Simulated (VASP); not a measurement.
# WS2 in VASP: single point with LDA

Aim: the single point of WS2 with LDA.

Everything below comes from runs of VASP 6.6.1. Logs are shortened: lines on timing, memory, paths and dates and some standing lists are left out, and cuts for length are marked.

### 1 The cell of the first run

The cell holds a sheet with vacuum, 3 atoms: a = 3.126 Å, b = 3.126 Å, c = 30.080 Å, α = 90.00°, β = 90.00°, γ = 120.00°.

### 2 Single point, LDA

The input, INCAR:

```
SYSTEM = WS2
PREC     = Accurate       ! precision mode
ENCUT    = 400            ! plane-wave cutoff, eV
EDIFF    = 1E-6           ! SCF threshold, eV
ISMEAR   = 0              ! smearing method
SIGMA    = 0.03           ! smearing width, eV
LREAL    = .False.        ! projectors in reciprocal space
LASPH    = .True.         ! aspherical terms in the spheres
NELM     = 120            ! most SCF steps
ALGO     = Normal         ! electronic algorithm
ISIF     = 2              ! what is computed and relaxed
LWAVE    = .False.        ! write WAVECAR
LCHARG   = .True.         ! write CHGCAR
LDIPOL   = .True.       
IDIPOL   = 3            
DIPOL    = 0.5 0.5 0.285
GGA      = CA             ! functional
LELF     = .True.         ! ELF
LVHAR    = .True.       
LVACPOTAV= .True.       
NBANDS   = 20             ! bands
GGA_COMPAT= .False.      
NELMDL   = -8
```

The input, KPOINTS:

```
regular mesh
0
Gamma
  12 12 1
  0 0 0
```

The input, POSCAR:

```
WS2
1.0
    3.1258083131      0.0000000000      0.0000000000
   -1.5629041565      2.7070294065      0.0000000000
    0.0000000000      0.0000000000     30.0800000023
S W
2 1
Direct
    0.6666666667      0.3333333333      0.2330324452
    0.6666666667      0.3333333333      0.3367813845
    0.3333333333      0.6666666667      0.2849069149
```

Potentials or basis: VASP PAW LDA potentials, release 64 (S, W_sv).

Launch:

```console
> cat potpaw_LDA.64/S/POTCAR potpaw_LDA.64/W_sv/POTCAR > POTCAR
> mpirun -np 1 vasp_std > vasp.out
```

OUTCAR:

```text
SYSTEM = WS2
   PREC = Accurate
   ENCUT = 400
   EDIFF = 1E-6
   ISMEAR = 0
   LREAL = .False.
   LASPH = .True.
   NELM = 120
   ISIF = 2
   GGA = CA
   NELMDL = -8

 ion  position               nearest neighbor table
   1  0.667  0.333  0.233-   3 2.39   3 2.39   3 2.39
   2  0.667  0.333  0.337-   3 2.39   3 2.39   3 2.39
   3  0.333  0.667  0.285-   2 2.39   2 2.39   2 2.39   1 2.39   1 2.39   1 2.39

  LATTYP: Found a hexagonal cell.
 ALAT       =     3.1258083131
 C/A-ratio  =     9.6231108850

  Lattice vectors:

 A1 = (   3.1258083131,   0.0000000000,   0.0000000000)
 A2 = (  -1.5629041565,   2.7070294065,   0.0000000000)
 A3 = (   0.0000000000,   0.0000000000,  30.0800000023)

Analysis of symmetry for initial positions (statically):
=====================================================================
 Subroutine PRICEL returns:
 Original cell was already a primitive cell.

 Routine SETGRP: Setting up the symmetry group for a
 hexagonal supercell.

 Subroutine GETGRP returns: Found 12 space group operations
 (whereof  6 operations were pure point group operations)
 out of a pool of 24 trial point group operations.

The static configuration has the point symmetry C_3v.
 The point group associated with its full space group is D_3h.

Analysis of symmetry for dynamics (positions and initial velocities):
=====================================================================
 Subroutine PRICEL returns:
 Original cell was already a primitive cell.

 Routine SETGRP: Setting up the symmetry group for a
 hexagonal supercell.

 Subroutine GETGRP returns: Found 12 space group operations
 (whereof  6 operations were pure point group operations)
 out of a pool of 24 trial point group operations.

The dynamic configuration has the point symmetry C_3v.
 The point group associated with its full space group is D_3h.

 Subroutine INISYM returns: Found 12 space group operations
 (whereof  6 operations are pure point group operations),
 and found     1 'primitive' translations

----------------------------------------------------------------------------------------

                                     Primitive cell

  volume of cell :     254.5266

  direct lattice vectors                    reciprocal lattice vectors
     3.125808313  0.000000000  0.000000000     0.319917250  0.184704310  0.000000000
    -1.562904156  2.707029406  0.000000000     0.000000000  0.369408621  0.000000000
     0.000000000  0.000000000 30.080000002     0.000000000  0.000000000  0.033244681

  length of vectors
     3.125808313  3.125808313 30.080000002     0.369408621  0.369408621  0.033244681

  position of ions in fractional coordinates (direct lattice)
     0.666666667  0.333333333  0.233032445
     0.666666667  0.333333333  0.336781385
     0.333333333  0.666666667  0.284906915

  ion indices of the primitive-cell ions
   primitive index   ion index
                 1           1
                 2           2
                 3           3

----------------------------------------------------------------------------------------

 KPOINTS: regular mesh

Automatic generation of k-mesh.
 Grid dimensions read from file:
 generate k-points for:   12   12    1

 Generating k-lattice:

  Cartesian coordinates                     Fractional coordinates (reciprocal lattice)
     0.026659771  0.015392026  0.000000000     0.083333333  0.000000000  0.000000000
     0.000000000  0.030784052  0.000000000     0.000000000  0.083333333  0.000000000
     0.000000000  0.000000000  0.033244681     0.000000000  0.000000000  1.000000000

  Length of vectors
     0.030784052  0.030784052  0.033244681

  Shift w.r.t. Gamma in fractional coordinates (k-lattice)
     0.000000000  0.000000000  0.000000000

 Subroutine IBZKPT returns following result:
 ===========================================

 Found     19 irreducible k-points:

 Following reciprocal coordinates:
            Coordinates               Weight
  0.000000  0.000000  0.000000      1.000000
  0.083333 -0.000000  0.000000      6.000000
  0.166667 -0.000000  0.000000      6.000000
  0.250000 -0.000000  0.000000      6.000000
  0.333333 -0.000000  0.000000      6.000000
  0.416667 -0.000000  0.000000      6.000000
[... 11 lines left out ...]
  0.333333  0.250000  0.000000     12.000000
  0.333333  0.333333  0.000000      2.000000
   k-points           NKPTS =     19   k-points in BZ     NKDIM =     19   number of bands    NBANDS=     20
   number of dos      NEDOS =    301   number of ions     NIONS =      3
   total plane-waves  NPLWV =  78400
   dimension x,y,z NGX =    20 NGY =   20 NGZ =  196
   dimension x,y,z NGXF=    40 NGYF=   40 NGZF=  392
   ions per type =               2   1
   NGX,Y,Z   is equivalent  to a cutoff of  10.64, 10.64, 10.83 a.u.
   NGXF,Y,Z  is equivalent  to a cutoff of  21.27, 21.27, 21.67 a.u.
 SYSTEM =  WS2
   PREC   = accura    normal or accurate (medium, high low for compatibility)
   ISTART =      0    job   : 0-new  1-cont  2-samecut
   ICHARG =      2    charge: 1-file 2-atom 10-const
   ISPIN  =      1    spin polarized calculation?
   LNONCOLLINEAR =      F non collinear calculations
   LSORBIT =      F    spin-orbit coupling
   LASPH  =      T    aspherical Exc in radial PAW
   ENCUT  =  400.0 eV  29.40 Ry    5.42 a.u.   5.10  5.10 49.05*2*pi/ulx,y,z
   NELM   =    120;   NELMIN=  2; NELMDL= -8     # of ELM steps
   EDIFF  = 0.1E-05   stopping-criterion for ELM
   LREAL  =      F    real-space projection
   EDIFFG = 0.1E-04   stopping-criterion for IOM
   NSW    =      0    number of steps for IOM
   IBRION =     -1    ionic relax: 0-MD 1-quasi-New 2-CG
   NFREE  =      0    steps in history (QN), initial steepest desc. (CG)
   ISIF   =      2    stress and relaxation
   ISYM   =      2    0-nonsym 1-usesym 2-fastsym
   POTIM  = 0.5000    time-step for ionic-motion
   TEBEG  =    0.0;   TEEND  =   0.0 temperature during run
   PSTRESS=    0.0 pullay stress
   NELECT =      26.0000    total number of electrons
   NUPDOWN=      -1.0000    fix difference up-down
   EMIN   =  10.00;   EMAX   =-10.00  energy-range for DOS
   EFERMI =   0.00;   METHOD = LEGACY
   ISMEAR =     0;   SIGMA  =   0.03  broadening in eV -4-tet -1-fermi 0-gaus
   EFERMI_NEDOS =   21; number of points for ismear=-14 and -15
   IALGO  =     38    algorithm
   IMIX   =      4    mixing-type and parameters
     AMIX     =   0.40;   BMIX     =  1.00
     AMIX_MAG =   1.60;   BMIX_MAG =  1.00
  volume/ion in A,a.u.               =      84.84       572.54
  Fermi-wavevector in a.u.,A,eV,Ry     =   0.765282  1.446174  7.968343  0.585657
  Thomas-Fermi vector in A             =   1.865369
   LORBIT       =      0    0 simple, 1 ext, 2 COOP (PROOUT), +10 PAW based schemes
   GGA     = CA    functional components
   LHFCALC =     F    Hartree Fock is set to
   AEXX    =    0.0000 exact exchange contribution
   IVDW    =     0    specifies the selected vdW correction
   LEPSILON=     F    determine dielectric tensor
   LRPA    =     F    only Hartree local field effects (RPA)
 non-spin polarized calculation
 Gauss-broadening in eV      SIGMA  =   0.03
  energy-cutoff  :      400.00
  volume of cell :      254.53
 maximum number of plane-waves:      4655
   NGX = 11   NGY = 11   NGZ = 99

 dipolmoment           0.000000      0.000000     -0.000022 electrons x Angstroem

 number of electron      26.0000003 magnetization

 dipolmoment           0.000000      0.000000      0.000011 electrons x Angstroem

 Free energy of the ion-electron system (eV)
  ---------------------------------------------------
  ext. energy  EPLUGINS =         0.00000000
  ---------------------------------------------------
  free energy    TOTEN  =       -26.15117583 eV

  energy without entropy =      -26.15117583  energy(sigma->0) =      -26.15117583

 E-fermi :  -3.1277     XC(G=0):  -2.6902

 val. band max:       -3.3023357522   @ k =   0.3333   0.3333   0.0000
 cond. band min:      -1.3054310304   @ k =   0.3333   0.3333   0.0000
 fundamental gap:      1.9969047218
 Fermi energy:        -3.1276783349

 k-point     1 :       0.0000    0.0000    0.0000
  band No.  band energies     occupation
      1     -76.7456      2.00000
      2     -41.3095      2.00000
      3     -41.0861      2.00000
      4     -41.0861      2.00000
      5     -18.2041      2.00000
      6     -16.4650      2.00000
[... 12 lines left out ...]
     19       2.2445      0.00000
     20       2.5232      0.00000

 k-point     2 :       0.0833   -0.0000    0.0000
  band No.  band energies     occupation
      1     -76.7441      2.00000
      2     -41.3043      2.00000
      3     -41.1147      2.00000
      4     -41.0927      2.00000
      5     -18.0793      2.00000
      6     -16.4205      2.00000
[... 12 lines left out ...]
     19       2.3868      0.00000
     20       2.7765      0.00000

 k-point     3 :       0.1667   -0.0000    0.0000
  band No.  band energies     occupation
      1     -76.7399      2.00000
      2     -41.2900      2.00000
      3     -41.1922      2.00000
      4     -41.1106      2.00000
      5     -17.7238      2.00000
      6     -16.2939      2.00000
[... 12 lines left out ...]
     19       2.7978      0.00000
     20       3.2308      0.00000

 k-point     4 :       0.2500   -0.0000    0.0000
  band No.  band energies     occupation
      1     -76.7342      2.00000
      2     -41.2964      2.00000
      3     -41.2705      2.00000
      4     -41.1350      2.00000
      5     -17.1942      2.00000
      6     -16.1077      2.00000
[... 314 lines left out ...]
 k-point    18 :       0.3333    0.2500    0.0000
  band No.  band energies     occupation
      1     -76.7208      2.00000
      2     -41.4285      2.00000
      3     -41.3042      2.00000
      4     -41.2242      2.00000
      5     -15.6082      2.00000
      6     -15.5285      2.00000
[... 12 lines left out ...]
     19       4.6133      0.00000
     20       5.8528      0.00000

 k-point    19 :       0.3333    0.3333    0.0000
  band No.  band energies     occupation
      1     -76.7200      2.00000
      2     -41.3956      2.00000
      3     -41.3545      2.00000
      4     -41.2215      2.00000
      5     -15.5025      2.00000
      6     -15.4807      2.00000
[... 12 lines left out ...]
     19       3.9635      0.00000
     20       6.0099      0.00000

------------------------ aborting loop because EDIFF is reached ----------------------------------------

  FORCE on cell =-STRESS in cart. coord.  units (eV):
  Direction    XX          YY          ZZ          XY          YZ          ZX
  --------------------------------------------------------------------------------------
  -------------------------------------------------------------------------------------
  Total        0.1208876      0.1208876      0.1250007      0.0000000      0.0000000      0.0000000
  in kB        0.7609554      0.7609554      0.7868464      0.0000000      0.0000000      0.0000000
  external PRESSURE =       0.7695857 kB  Pullay stress =       0.0000000 kB

 VOLUME and BASIS-vectors are now :
 -----------------------------------------------------------------------------
  energy-cutoff  :      400.00
  volume of cell :      254.53
      direct lattice vectors                 reciprocal lattice vectors
     3.125808313  0.000000000  0.000000000     0.319917250  0.184704310  0.000000000
    -1.562904156  2.707029406  0.000000000     0.000000000  0.369408621  0.000000000
     0.000000000  0.000000000 30.080000002     0.000000000  0.000000000  0.033244681

 POSITION                                       TOTAL-FORCE (eV/Angst)
 -----------------------------------------------------------------------------------
      1.56290      0.90234      7.00962         0.000000      0.000000     -0.048982
      1.56290      0.90234     10.13038        -0.000000      0.000000      0.048982
     -0.00000      1.80469      8.57000        -0.000000     -0.000000     -0.000000
 -----------------------------------------------------------------------------------
    total drift:                                0.000001     -0.000000      0.000370

  FREE ENERGIE OF THE ION-ELECTRON SYSTEM (eV)
  ---------------------------------------------------
  free  energy   TOTEN  =       -26.1511758280 eV

  energy  without entropy=      -26.1511758280  energy(sigma->0) =      -26.15117583

 vacuum level on the upper side and lower side of the slab         2.633         2.633
```

Run time: 2.3 min. Hardware: 1 thread of Intel Xeon (Emerald Rapids), shared host; peak memory 0.23 GiB.

Results:

```yaml
Free_energy: -26.1512 eV
Largest_force: 0.049 eV/Å
Band_gap_on_the_k_mesh: 2.00 eV
```

Forces in eV/Å, atoms in the order of the input:
```
S    0.000  0.000 -0.049
S    0.000  0.000  0.049
W    0.000  0.000  0.000
```

Levels at points of the mesh, in eV from the valence-band top:
```
           k point  band 9  band 10  band 11  band 12  band 13  band 14  band 15  band 16  band 17  band 18
(0.00, 0.00, 0.00)   -2.87    -2.20    -1.56    -1.56    -0.16     3.06     3.06     3.25     3.25     5.23
(0.50, 0.00, 0.00)   -4.53    -3.46    -2.17    -1.12    -0.92     3.07     3.48     4.11     4.95     5.25
```

Caveat: spin-orbit coupling is left out, which moves the levels of the heavy elements.
